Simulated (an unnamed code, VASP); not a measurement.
## InP in VASP and in the unnamed code

Contents of INCAR:

```
ALGO = Normal
EDIFF = 1E-6
ENCUT = 520
ISIF = 2
ISMEAR = 0
LASPH = True
LCHARG = False
LREAL = False
LWAVE = False
NBANDS = 16
NELM = 80
PREC = Accurate
SIGMA = 0.05
```

File KPOINTS:

```
k-points
0
Gamma
  12 12 12
```

File POSCAR:

```
InP
1.0
    0.0000000000      2.6383795266      2.9788636408
    2.9788636408      0.0000000000      2.9788636408
    2.9788636408      2.6383795266      0.0000000000
In P
1 1
Direct
    0.0000000000      0.0000000000      0.0000000000
    0.7500000000      0.7500000000      0.7500000000
```

Input for the unnamed code:

```yaml
crystal:
  lattice:
    - [0.0, 2.6383795266, 2.9788636408]
    - [2.9788636408, 0.0, 2.9788636408]
    - [2.9788636408, 2.6383795266, 0.0]
  atoms:
    - { symbol: In, position: [0.0, 0.0, 0.0] }
    - { symbol: P, position: [0.75, 0.75, 0.75] }
basis:
  ecutwfc: 420
kpoints:
  mp_grid: { grid: [12, 12, 12] }
hamiltonian:
  xc: lda
  pseudopotentials: { kind: paw, paw: { folder: soft_1 } }
scf:
  occupations: { method: gaussian, width: 0.05 }
output:
  forces: true
  stress: true
  eigenvalues: true
```

Alike in both runs: task single point; functional LDA; k mesh 12 × 12 × 12; occupations gaussian, width 0.05 eV; no spin polarisation.

|  | VASP | unnamed code |
| --- | --- | --- |
| version | VASP 6.6.1 | unnamed code |
| potentials or method | VASP PAW LDA potentials, release 64 (In_d, P), cutoff 520 eV | scalar-relativistic, plane waves, PAW |
| valence electrons in the cell | 18 | 18 |

The unnamed code gave:

| Item | Value |
| --- | --- |
| gap on the k mesh at the Fermi level (eV) | 0.50 |
| least direct gap on the mesh (eV) | 0.50 |
| pressure (GPa) | 3.9 |
| traceless stress, the component that is largest in VASP (GPa) | 2.50 |

Task: What did VASP give for the same quantities?

Result: gap on the k mesh at the Fermi level (eV): 0.53; least direct gap on the mesh (eV): 0.53; pressure (GPa): 3.9; traceless stress, the component that is largest in VASP (GPa): 2.49.

LDA's correlation is that of Perdew and Zunger in VASP and of Perdew and Wang (1992) in the unnamed code.

How long it took:

|  | VASP | unnamed code |
| --- | --- | --- |
| wall time | not given | 5.4 s |
| run on | 1 core | 1 thread |
| processor | Intel Xeon 6975P-C (Granite Rapids) | Intel Xeon 6975P-C (Granite Rapids) |
| launch command | `mpirun -np 1 vasp_std > vasp.out` | `dft run input.yaml --threads 1 --pin off --max-ram 2048MiB --backend cpu --events-out ev --progress --plain --runs-dir out` |

Each run was timed once on a shared host, so it is rough. A run may also have computed things that aren't shown. The unnamed code was a development build.
